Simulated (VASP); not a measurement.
# MgSe (Fm-3m) in VASP: further runs

The runs below take MgSe through elastic constants, with r2SCAN.

Everything below comes from runs of VASP 6.6.1. Logs are shortened: lines on timing, memory, paths and dates and some standing lists are left out, and cuts for length are marked.

## (1) The cell of the first run

It takes space group Fm-3m (No. 225, cubic). Conventional cell: a = 5.314 Å, b = 5.314 Å, c = 5.314 Å, α = 90.00°, β = 90.00°, γ = 90.00°. Mg (site symmetry m-3m) has 6 Se at 2.66 Å within 3.5 Å. Se (site symmetry m-3m) has 6 Mg at 2.66 Å within 3.5 Å.

## (2) Elastic constants, r2SCAN

The input, INCAR:

```
SYSTEM = MgSe
PREC = Accurate
ENCUT = 660
EDIFF = 1E-8
ISMEAR = 0
SIGMA = 0.01
LREAL = .FALSE.
LASPH = .TRUE.
NELM = 120
ALGO = Normal
ISIF = 3
LWAVE = .FALSE.
LCHARG = .FALSE.
METAGGA = R2SCAN
LMIXTAU = .TRUE.
IBRION = 6
NFREE = 2
POTIM = 0.015
NSW = 1
GGA_COMPAT = .FALSE.
```

The input, KPOINTS:

```
regular mesh
0
G
  8 8 8
  0 0 0
```

The input, POSCAR:

```
MgSe
1.0
    0.0000000000      2.6570933825      2.6570933825
    2.6570933825      0.0000000000      2.6570933825
    2.6570933825      2.6570933825      0.0000000000
Mg Se
1 1
Direct
    0.0000000000      0.0000000000      0.0000000000
    0.5000000000      0.5000000000      0.5000000000
```

Potentials or basis: VASP PAW PBE potentials, release 64 (Mg, Se).

On the command line:

```bash
$ cat potpaw_PBE.64/Mg/POTCAR potpaw_PBE.64/Se/POTCAR > POTCAR
$ mpirun -np 1 vasp_std > vasp.out
```

OUTCAR:

```text
SYSTEM = MgSe
   PREC = Accurate
   ENCUT = 660
   EDIFF = 1E-8
   ISMEAR = 0
   LREAL = .FALSE.
   LASPH = .TRUE.
   NELM = 120
   ISIF = 3
   METAGGA = R2SCAN
   IBRION = 6
   NFREE = 2
   POTIM = 0.015
   NSW = 1

 ion  position               nearest neighbor table
   1  0.000  0.000  0.000-   2 2.66   2 2.66   2 2.66   2 2.66   2 2.66   2 2.66
   2  0.500  0.500  0.500-   1 2.66   1 2.66   1 2.66   1 2.66   1 2.66   1 2.66

  LATTYP: Found a face centered cubic cell.
 ALAT       =     5.3141867650

  Lattice vectors:

 A1 = (   0.0000000000,   2.6570933825,   2.6570933825)
 A2 = (   2.6570933825,   0.0000000000,   2.6570933825)
 A3 = (   2.6570933825,   2.6570933825,   0.0000000000)

Analysis of symmetry for initial positions (statically):
=====================================================================
 Subroutine PRICEL returns:
 Original cell was already a primitive cell.

 Routine SETGRP: Setting up the symmetry group for a
 face centered cubic supercell.

 Subroutine GETGRP returns: Found 48 space group operations
 (whereof 48 operations were pure point group operations)
 out of a pool of 48 trial point group operations.

The static configuration has the point symmetry O_h .

Analysis of symmetry for dynamics (positions and initial velocities):
=====================================================================
 Subroutine PRICEL returns:
 Original cell was already a primitive cell.

 Routine SETGRP: Setting up the symmetry group for a
 face centered cubic supercell.

 Subroutine GETGRP returns: Found 48 space group operations
 (whereof 48 operations were pure point group operations)
 out of a pool of 48 trial point group operations.

The dynamic configuration has the point symmetry O_h .

 Subroutine INISYM returns: Found 48 space group operations
 (whereof 48 operations are pure point group operations),
 and found     1 'primitive' translations

----------------------------------------------------------------------------------------

                                     Primitive cell

  volume of cell :      37.5189

  direct lattice vectors                    reciprocal lattice vectors
     0.000000000  2.657093382  2.657093382    -0.188175547  0.188175547  0.188175547
     2.657093382  0.000000000  2.657093382     0.188175547 -0.188175547  0.188175547
     2.657093382  2.657093382  0.000000000     0.188175547  0.188175547 -0.188175547

  length of vectors
     3.757697498  3.757697498  3.757697498     0.325929608  0.325929608  0.325929608

  position of ions in fractional coordinates (direct lattice)
     0.000000000  0.000000000  0.000000000
     0.500000000  0.500000000  0.500000000

  ion indices of the primitive-cell ions
   primitive index   ion index
                 1           1
                 2           2

----------------------------------------------------------------------------------------

 KPOINTS: regular mesh

Automatic generation of k-mesh.
 Grid dimensions read from file:
 generate k-points for:    8    8    8

 Generating k-lattice:

[... 107 lines left out ...]
  ---------------------------------------------------
  free energy    TOTEN  =       -21.31841075 eV

  energy without entropy =      -21.31841075  energy(sigma->0) =      -21.31841075

------------------------ aborting loop because EDIFF is reached ----------------------------------------

  FORCE on cell =-STRESS in cart. coord.  units (eV):
  Direction    XX          YY          ZZ          XY          YZ          ZX
  --------------------------------------------------------------------------------------
  -------------------------------------------------------------------------------------
  Total        1.5536933      1.5536933      1.5536933      0.0000000      0.0000000      0.0000000
  in kB       66.3476312     66.3476312     66.3476312      0.0000000      0.0000000      0.0000000
  external PRESSURE =      66.3476312 kB  Pullay stress =       0.0000000 kB
[... 89 lines left out ...]
  FREE ENERGIE OF THE ION-ELECTRON SYSTEM (eV)
  ---------------------------------------------------
  free  energy   TOTEN  =       -21.2900138380 eV

  energy  without entropy=      -21.2900138380  energy(sigma->0) =      -21.29001384

[... ionic steps 4 to 14 ...]

--------------------------------------- Ionic step       15  -------------------------------------------

 number of electron       8.0000000 magnetization

------------------------ aborting loop because EDIFF is reached ----------------------------------------
[... 67 lines left out ...]
--------------------------------------- Ionic step       17  -------------------------------------------

 number of electron       8.0000000 magnetization

 Free energy of the ion-electron system (eV)
  ---------------------------------------------------
  ext. energy  EPLUGINS =         0.00000000
  ---------------------------------------------------
  free energy    TOTEN  =       -21.31799285 eV

  energy without entropy =      -21.31799285  energy(sigma->0) =      -21.31799285

 E-fermi :   3.7631     XC(G=0): -10.1922

 val. band max:        3.6412586190   @ k =   0.0000   0.0000   0.0000
 cond. band min:       6.2336939196   @ k =   0.5000   0.5000   0.0000
 fundamental gap:      2.5924353006
 Fermi energy:         3.7630580152

 k-point     1 :       0.0000    0.0000    0.0000
  band No.  band energies     occupation
      1     -10.2130      2.00000
      2       3.6409      2.00000
      3       3.6413      2.00000
      4       3.6413      2.00000
      5       7.7220      0.00000
      6      11.6222      0.00000
      7      11.6222      0.00000
      8      11.6226      0.00000
[... 243 lines left out ...]
 k-point    24 :      -0.3750    0.2500    0.1250
  band No.  band energies     occupation
      1      -8.6484      2.00000
      2      -1.2276      2.00000
      3       1.1435      2.00000
      4       2.2530      2.00000
      5       9.2064      0.00000
      6       9.9017      0.00000
      7      12.3686      0.00000
      8      13.8869      0.00000

 [... further k-points ...]

------------------------ aborting loop because EDIFF is reached ----------------------------------------

  FORCE on cell =-STRESS in cart. coord.  units (eV):
  Direction    XX          YY          ZZ          XY          YZ          ZX
  --------------------------------------------------------------------------------------
  -------------------------------------------------------------------------------------
  Total        1.5602300      1.5531128      1.5531128     -0.0000000      0.0000000      0.0000000
  in kB       66.6267690     66.3228407     66.3228407     -0.0000000      0.0000000      0.0000000
  external PRESSURE =      66.4241501 kB  Pullay stress =       0.0000000 kB
[... 17 lines left out ...]
  FREE ENERGIE OF THE ION-ELECTRON SYSTEM (eV)
  ---------------------------------------------------
  free  energy   TOTEN  =       -21.3179928489 eV

  energy  without entropy=      -21.3179928489  energy(sigma->0) =      -21.31799285

 INTERNAL STRAIN TENSORS FROM STRAINED CELLS
 ============================================

 INTERNAL STRAIN TENSOR FOR ION    1 for displacements in x,y,z  (eV/Angst):
          X           Y           Z          XY          YZ          ZX
  --------------------------------------------------------------------------------
  x     0.00000    -0.00000    -0.00000     0.00000     0.00000    -0.00000
  y     0.00000    -0.00000    -0.00000     0.00000     0.00000     0.00000
  z    -0.00000     0.00000     0.00000    -0.00000     0.00000    -0.00000

 INTERNAL STRAIN TENSORS FROM DISPLACED ATOMS
 ============================================

 INTERNAL STRAIN TENSOR FOR ION    1 for displacements in x,y,z  (eV/Angst):
          X           Y           Z          XY          YZ          ZX
  --------------------------------------------------------------------------------
  x     0.00000     0.00000     0.00000     0.00000     0.00000     0.00000
  y     0.00000     0.00000     0.00000     0.00000     0.00000     0.00000
  z     0.00000     0.00000     0.00000     0.00000     0.00000     0.00000

 INTERNAL STRAIN TENSOR FOR ION    2 for displacements in x,y,z  (eV/Angst):
          X           Y           Z          XY          YZ          ZX
  --------------------------------------------------------------------------------
  x     0.00000     0.00000     0.00000     0.00000     0.00000     0.00000
  y     0.00000     0.00000     0.00000     0.00000     0.00000     0.00000
  z     0.00000     0.00000     0.00000     0.00000     0.00000     0.00000

 Eigenvectors and eigenvalues of the dynamical matrix
 ----------------------------------------------------

   1 f  =    6.990665 THz    43.923647 2PiTHz  233.183501 cm-1    28.911056 meV
             X         Y         Z           dx          dy          dz
      0.000000  0.000000  0.000000    -0.875776    0.000000    0.000000
      2.657093  2.657093  2.657093     0.482718    0.000000    0.000000
[... 21 lines left out ...]
   6 f/i=    0.019382 THz     0.121783 2PiTHz    0.646524 cm-1     0.080159 meV
             X         Y         Z           dx          dy          dz
      0.000000  0.000000  0.000000     0.482718    0.000000    0.000000
      2.657093  2.657093  2.657093     0.875776    0.000000    0.000000

--------------------------------------------------------------------------------------------------------

 ELASTIC MODULI CONTR FROM IONIC RELAXATION (kBar)
 Direction    XX          YY          ZZ          XY          YZ          ZX
 --------------------------------------------------------------------------------
 XX           0.0000      0.0000      0.0000      0.0000      0.0000      0.0000
 YY           0.0000      0.0000      0.0000      0.0000      0.0000      0.0000
 ZZ           0.0000      0.0000      0.0000      0.0000      0.0000      0.0000
 XY           0.0000      0.0000      0.0000      0.0000      0.0000      0.0000
 YZ           0.0000      0.0000      0.0000      0.0000      0.0000      0.0000
 ZX           0.0000      0.0000      0.0000      0.0000      0.0000      0.0000
 --------------------------------------------------------------------------------

 TOTAL ELASTIC MODULI (kBar)
 Direction    XX          YY          ZZ          XY          YZ          ZX
 --------------------------------------------------------------------------------
 XX        1781.3909    412.1262    412.1262     -0.0000      0.0000      0.0000
 YY         412.1262   1781.3909    412.1262     -0.0000      0.0000      0.0000
 ZZ         412.1262    412.1262   1781.3909      0.0000     -0.0000     -0.0000
 XY          -0.0000     -0.0000      0.0000    538.9280     -0.0000      0.0000
 YZ           0.0000      0.0000     -0.0000     -0.0000    538.9280      0.0000
 ZX           0.0000      0.0000     -0.0000      0.0000      0.0000    538.9280
 --------------------------------------------------------------------------------
```

Wall time 21 min (1 thread of Intel Xeon 6975P-C (Granite Rapids), shared host); peak memory 0.28 GiB.

What came out:

| Quantity | Value |
| --- | --- |
| Elastic constants C11, C12, C44 | 185, 48, 54 GPa |
| Voigt bulk modulus | 93 GPa |
| Highest phonon frequency at Γ, LO-TO splitting left out | 233 cm⁻¹ |

Phonon frequencies in cm⁻¹ (negative: imaginary):
| q point | frequencies |
| --- | --- |
| (0.000, 0.000, 0.000) | -1 -1 -1 233 233 233 |

Elastic tensor in Voigt notation (GPa, in the Cartesian axes of the cell as first typed):
```
185  48  48   0   0   0
 48 185  48   0   0   0
 48  48 185   0   0   0
  0   0   0  54   0   0
  0   0   0   0  54   0
  0   0   0   0   0  54
```

Clamped-ion elastic tensor (GPa):
```
185  48  48   0   0   0
 48 185  48   0   0   0
 48  48 185   0   0   0
  0   0   0  54   0   0
  0   0   0   0  54   0
  0   0   0   0   0  54
```

Note on the elastic constants: the cell is under a pressure of 6.6 GPa, the mean of the first three numbers on OUTCAR's first "in kB" line. VASP's IBRION = 6 tables leave the pressure out of the nine constants of the upper-left block (C11, C12, …, C33). This is a convention, and it matters only for a stressed cell: the moduli and the test of stability need the slopes of stress against strain, which include it. So 6.6 GPa was added to those nine, and the others, such as C44, are unchanged. That makes C11 185 GPa in place of 178, and the Voigt bulk modulus 93 GPa in place of 87. The table in the OUTCAR excerpt is as VASP printed it.

Caveat: the cell is under stress, which shifts elastic constants; the PAW data sets were made with another functional, which shifts forces and pressure a little.

## (3) Elastic constants, r2SCAN

This run uses another cell than the first one, of 18.19 Å³/atom.

The input, INCAR:

```
PREC = Accurate ; ENCUT = 660
EDIFF = 1E-8 ; ISMEAR = 0
SIGMA = 0.01 ; LREAL = F
LASPH = T ; NELM = 120
ALGO = Normal ; ISIF = 3
LWAVE = F ; LCHARG = F
METAGGA = R2SCAN ; LMIXTAU = T
NBANDS = 11 ; IBRION = 6
NFREE = 2 ; POTIM = 0.015
NSW = 1 ; GGA_COMPAT = F
```

The input, KPOINTS:

```
regular mesh
0
Gamma
  8 8 8
```

The input, POSCAR:

```
MgSe
1.0
    0.0000000000      2.6301594862      2.6301594862
    2.6301594862      0.0000000000      2.6301594862
    2.6301594862      2.6301594862      0.0000000000
Mg Se
1 1
Direct
    0.0000000000      0.0000000000      0.0000000000
    0.5000000000      0.5000000000      0.5000000000
```

Potentials or basis: VASP PAW PBE potentials, release 64 (Mg, Se).

On the command line:

```bash
$ cat potpaw_PBE.64/Mg/POTCAR potpaw_PBE.64/Se/POTCAR > POTCAR
$ mpirun -np 1 vasp_std > vasp.out
```

Run time: 18 min. Hardware: 1 thread of Intel Xeon 6975P-C (Granite Rapids), shared host; peak memory 0.33 GiB.

It converged, with:

```
Elastic constants C11, C12, C44                         : 210, 52, 56 GPa
Voigt bulk modulus                                      : 105 GPa
Highest phonon frequency at Γ, LO-TO splitting left out : 251 cm⁻¹
```

Phonon frequencies in cm⁻¹ (negative: imaginary):
```tsv
q point	frequencies
(0.000, 0.000, 0.000)	0 0 0 251 251 251
```

Elastic tensor in Voigt notation (GPa, in the Cartesian axes of the cell as first typed):
```
210  52  52   0   0   0
 52 210  52   0   0   0
 52  52 210   0   0   0
  0   0   0  56   0   0
  0   0   0   0  56   0
  0   0   0   0   0  56
```

Clamped-ion elastic tensor (GPa):
```
210  52  52   0   0   0
 52 210  52   0   0   0
 52  52 210   0   0   0
  0   0   0  56   0   0
  0   0   0   0  56   0
  0   0   0   0   0  56
```

Note on the elastic constants: here the cell is under a pressure of 9.7 GPa, so 9.7 GPa was added to the nine constants of the upper-left block (C11, C12, …, C33). That makes C11 210 GPa in place of 200, and the Voigt bulk modulus 105 GPa in place of 95.

Caveat: the cell is under stress, which shifts elastic constants; the PAW data sets were made with another functional, which shifts forces and pressure a little.

(Continued in part 2 of 2.)
